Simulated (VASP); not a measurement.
A run of VASP 6.6.1:

POSCAR

```
Mg8O9
1.0
    0.0000000000      4.1605000000      4.1605000000
    4.1605000000      0.0000000000      4.1605000000
    4.1605000000      4.1605000000      0.0000000000
Mg O
8 9
Direct
    0.0000000000      0.0000000000      0.0000000000
    0.0000000000      0.0000000000      0.5000000000
    0.0000000000      0.5000000000      0.0000000000
    0.0000000000      0.5000000000      0.5000000000
    0.5000000000      0.0000000000      0.0000000000
    0.5000000000      0.0000000000      0.5000000000
    0.5000000000      0.5000000000      0.0000000000
    0.5000000000      0.5000000000      0.5000000000
    0.2500000000      0.2500000000      0.2500000000
    0.2500000000      0.2500000000      0.7500000000
    0.2500000000      0.7500000000      0.2500000000
    0.2500000000      0.7500000000      0.7500000000
    0.7500000000      0.2500000000      0.2500000000
    0.7500000000      0.2500000000      0.7500000000
    0.7500000000      0.7500000000      0.2500000000
    0.7500000000      0.7500000000      0.7500000000
    0.3625189280      0.8707616873      0.3775197693
```

File INCAR.step1:

```
SYSTEM = Mg8O9
PREC = Accurate
ENCUT = 580
ISMEAR = 0
SIGMA = 0.05
LREAL = .FALSE.
LASPH = .TRUE.
NELM = 200
ISPIN = 2
MAGMOM = 0 0 0 0 0 0 0 0 0.37 0 0.37 0.37 0 0 0 0 0.77
NBANDS = 53
GGA = PE
ALGO = Normal
EDIFF = 1E-5
LWAVE = .TRUE.
LCHARG = .FALSE.
GGA_COMPAT = .FALSE.
```

File INCAR.step2:

```
SYSTEM = Mg8O9
PREC = Accurate
ENCUT = 580
EDIFF = 1E-6
ISMEAR = 0
SIGMA = 0.05
LREAL = .FALSE.
LASPH = .TRUE.
NELM = 200
ALGO = Normal
ISIF = 2
LWAVE = .FALSE.
LCHARG = .FALSE.
ISPIN = 2
MAGMOM = 0 0 0 0 0 0 0 0 0.37 0 0.37 0.37 0 0 0 0 0.77
LORBIT = 11
METAGGA = R2SCAN
LMIXTAU = .TRUE.
NBANDS = 53
ISTART = 1
GGA_COMPAT = .FALSE.
```

File KPOINTS:

```
Automatic mesh
0
G
  2 2 2
  0 0 0
```

Potentials or basis: VASP PAW PBE potentials, release 64 (Mg, O).

The run is started by

```console
$ cat potpaw_PBE.64/Mg/POTCAR potpaw_PBE.64/O/POTCAR > POTCAR
$ cp INCAR.step1 INCAR
$ mpirun -np 1 vasp_std > vasp.out
$ cp INCAR.step2 INCAR
$ mpirun -np 1 vasp_std > vasp.out
```

Hardware: 1 thread of Oxide Virtual Turin-like Processor, with other jobs on the host.

**Question.** Estimate the wall time of this run.

**Answer.** It took 17 min on 1 thread of Oxide Virtual Turin-like Processor (shared host), peak memory 0.45 GiB. Counts: k points 8.
